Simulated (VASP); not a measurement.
Runs of VASP 6.6.1 on Tm3BF. The structure is that of space group P4/mmm (No. 123), or close to it. The cells are those of the table. The cell was built from a structure type or drawn by symmetry, and may not be a known phase.

| level | cell | k mesh | gap on the mesh (eV) | pressure (GPa) |
| --- | --- | --- | --- | --- |
| PBE | a = 4.908, b = 4.908, c = 5.029 Å, 5 atoms | 4 × 4 × 4 | none | (a) |
| PBE+D3(BJ) | a = 4.920, b = 4.920, c = 5.039 Å, 5 atoms | 8 × 8 × 8 | none | -1.0 |
| PBE | a = 4.920, b = 4.920, c = 5.039 Å, 5 atoms | 8 × 8 × 8 | none | 0.4 |
| PBE | a = 4.920, b = 4.920, c = 5.039 Å, 5 atoms | 8 × 8 × 8, shifted | none | 0.4 |

Alike in all rows: task single point; potentials or basis VASP PAW PBE potentials, release 64 (Tm_3, B, F), 4f in core; no spin polarisation; cutoff (eV) 600; smearing gaussian 0.1 eV.

Problem. Fill in the values left out.

Solution. (a) 0.7.

Caveats: spin-orbit coupling is left out, which moves the levels of the heavy elements; the 4f electrons are frozen in the core, so they carry no moment and show no levels; an odd number of electrons without spin polarisation forces a metal; a magnetic or distorted state may lie lower; the run has no spin polarisation; three body term missing (at least some runs).

A k mesh can miss the band edges, and the runs leave out spin-orbit coupling on Tm.

A gap of «none» marks levels without a gap at the run's occupations.

Wall-clock times with 5 atoms in the input: PBE single point (3 runs), 33 s to 1.8 min each; PBE+D3(BJ) single point, 2.1 min. They ran on one MPI rank of Intel Xeon 6975P-C (Granite Rapids). Launch command: `mpirun -np 1 vasp_std > vasp.out`. The times give a sense of scale, and aren't a controlled comparison. The hosts were shared with other jobs.
